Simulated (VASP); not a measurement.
Write the native input for VASP 6.6.1 that does the following.

```
Task                   : single point
Functional             : r2SCAN
Potentials or basis    : VASP PAW PBE potentials, release 64 (Be, Cd, O)
Cutoff                 : 520 eV
k mesh                 : 10 × 10 × 10
Occupations            : gaussian, width 0.01 eV
Spin                   : no spin polarisation
Dipole correction      : no
Further INCAR settings : ALGO = Normal; EDIFF = 1e-06; NBANDS = 21
```

Crystal: BeCdO2.

```
CELL_PARAMETERS angstrom
1.55665 0.89873 5.39265
-1.55665 0.89873 5.39265
0.00000 -1.79746 5.39265
ATOMIC_POSITIONS crystal
Be 0.99506 0.99506 0.99506
Cd 0.49384 0.49384 0.49384
O 0.36139 0.36139 0.36139
O 0.89972 0.89972 0.89972
```

This cell differs from its parent crystal: epitaxial xy strain +2.1%.

These files were run (other wordings do the same):

POSCAR

```
BeCdO2
1.0
    1.5566484902      0.8987314249      5.3926538993
   -1.5566484902      0.8987314249      5.3926538993
    0.0000000000     -1.7974628498      5.3926538993
Be Cd O
1 1 2
Direct
    0.9950588042     -0.0049411958     -0.0049411958
    0.4938357245      0.4938357245      0.4938357245
    0.3613853096      0.3613853096      0.3613853096
    0.8997201618      0.8997201618      0.8997201618
```

INCAR.step1

```
PREC     = Accurate       # precision mode
ENCUT    = 520            # plane-wave cutoff, eV
ISMEAR   = 0              # smearing method
SIGMA    = 0.01           # smearing width, eV
LREAL    = False          # projectors in reciprocal space
LASPH    = True           # aspherical terms in the spheres
NELM     = 100            # most SCF steps
NBANDS   = 21             # bands
GGA      = PE             # functional
ALGO     = Normal         # electronic algorithm
EDIFF    = 1E-4           # SCF threshold, eV
LWAVE    = True           # write WAVECAR
LCHARG   = False          # write CHGCAR
```

INCAR.step2

```
PREC     = Accurate       # precision mode
ENCUT    = 520            # plane-wave cutoff, eV
EDIFF    = 1E-6           # SCF threshold, eV
ISMEAR   = 0              # smearing method
SIGMA    = 0.01           # smearing width, eV
LREAL    = False          # projectors in reciprocal space
LASPH    = True           # aspherical terms in the spheres
NELM     = 100            # most SCF steps
ALGO     = Normal         # electronic algorithm
ISIF     = 2              # what is computed and relaxed
LWAVE    = False          # write WAVECAR
LCHARG   = True           # write CHGCAR
METAGGA  = R2SCAN         # meta-GGA
LMIXTAU  = True         
LELF     = True           # ELF
LVHAR    = True         
NBANDS   = 21             # bands
ISTART   = 1
```

KPOINTS

```
regular mesh
0
Gamma
  10 10 10
```

Potentials or basis: VASP PAW PBE potentials, release 64 (Be, Cd, O).

Run with:

```sh
$ cat potpaw_PBE.64/Be/POTCAR potpaw_PBE.64/Cd/POTCAR potpaw_PBE.64/O/POTCAR > POTCAR
$ cp INCAR.step1 INCAR
$ mpirun -np 1 vasp_std > vasp.out
$ cp INCAR.step2 INCAR
$ mpirun -np 1 vasp_std > vasp.out
```

It gave:

- Pressure: -1.1 GPa
- Largest force: 0.241 eV/Å
- Band gap on the k mesh: 1.37 eV, direct

Caveat: the cell differs from its parent crystal (epitaxial xy strain +2.1%); the PAW data sets were made with another functional, which shifts forces and pressure a little.

Wall time 17 min on 1 thread of Intel(R) Xeon(R) Platinum 8259CL CPU @ 2.50GHz (Skylake/Cascade Lake), on a shared host, peak memory 0.35 GiB.
